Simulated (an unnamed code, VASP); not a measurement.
# Sb2Pt: VASP beside the unnamed code

File INCAR:

```
PREC = Accurate ; ENCUT = 600
EDIFF = 1E-6 ; ISMEAR = 0
SIGMA = 0.1 ; LREAL = False
LASPH = True ; NELM = 80
ALGO = Normal ; ISIF = 3
LWAVE = False ; LCHARG = False
GGA = PE ; IBRION = 2
NSW = 100 ; EDIFFG = -0.01
```

The input KPOINTS:

```
Automatic mesh
0
Gamma
  12 12 12
```

Contents of POSCAR:

```
Sb2Pt
1.0
    2.0937414594      1.2088221952      5.3288958089
   -2.0937414594      1.2088221952      5.3288958089
    0.0000000000     -2.4176443904      5.3288958089
Sb Pt
2 1
Direct
    0.7434217805      0.7434217805      0.7434217805
    0.2565782195      0.2565782195      0.2565782195
    0.0000000000      0.0000000000      0.0000000000
```

Input for the unnamed code:

```yaml
crystal:
  lattice:
    - [2.0937414594, 1.2088221952, 5.3288958089]
    - [-2.0937414594, 1.2088221952, 5.3288958089]
    - [0.0, -2.4176443904, 5.3288958089]
  atoms:
    - { symbol: Sb, position: [0.7434217805, 0.7434217805, 0.7434217805] }
    - { symbol: Sb, position: [0.2565782195, 0.2565782195, 0.2565782195] }
    - { symbol: Pt, position: [0.0, 0.0, 0.0] }
basis:
  ecutwfc: 420
kpoints:
  mp_grid: { grid: [12, 12, 12] }
hamiltonian:
  xc: pbe
scf:
  occupations: { method: gaussian, width: 0.1 }
output:
  forces: true
  stress: true
  eigenvalues: true
relax:
  adjacent_minimum: "off"
  f_tol: 0.01
  max_steps: 80
  cell: { stress_tol: 0.05 }
```

Alike in both runs: task relaxation of cell and atoms; functional PBE; k mesh 12 × 12 × 12; occupations gaussian, width 0.1 eV; no spin polarisation.

```csv
,VASP,unnamed code
version,VASP 6.6.1,unnamed code
potentials or method,"VASP PAW PBE potentials, release 64 (Sb, Pt)","scalar-relativistic, plane waves, PAW"
plane-wave cutoff (eV),600,420
valence electrons in the cell,20,48
```

The unnamed code gave:

| Item | Value |
| --- | --- |
| gap on the k mesh at the Fermi level, each at its own relaxed structure (eV) | none |
| relaxed volume (Å³/atom) | 26.71 |
| relaxed length of the cell vector where the two differ most in proportion (Å) | 5.625 |

**Question.** Estimate VASP's values.

**Answer.** gap on the k mesh at the Fermi level, each at its own relaxed structure (eV): none; relaxed volume (Å³/atom): 26.62; relaxed length of the cell vector where the two differ most in proportion (Å): 5.622.

A gap of «none» marks a metal or a gap that the smearing closes. VASP's potentials hold 20 valence electrons a cell and the unnamed code's 48, so a difference there can come from the potentials and not from the codes.

Spin-orbit coupling is off throughout.

Cost of the runs:

- unnamed code: 48 s of wall time on 1 thread of an AMD EPYC 9R45 (Zen 5), started by `dft run input.yaml --threads 1 --pin off --max-ram 2560MiB --backend cpu --events-out ev --progress --plain --runs-dir out`.

Each run was timed once on a host shared with other jobs, which can slow it. The unnamed code's time covers its whole relaxation, of 7 steps. The unnamed code was a development build. These times show the scale of the cost.
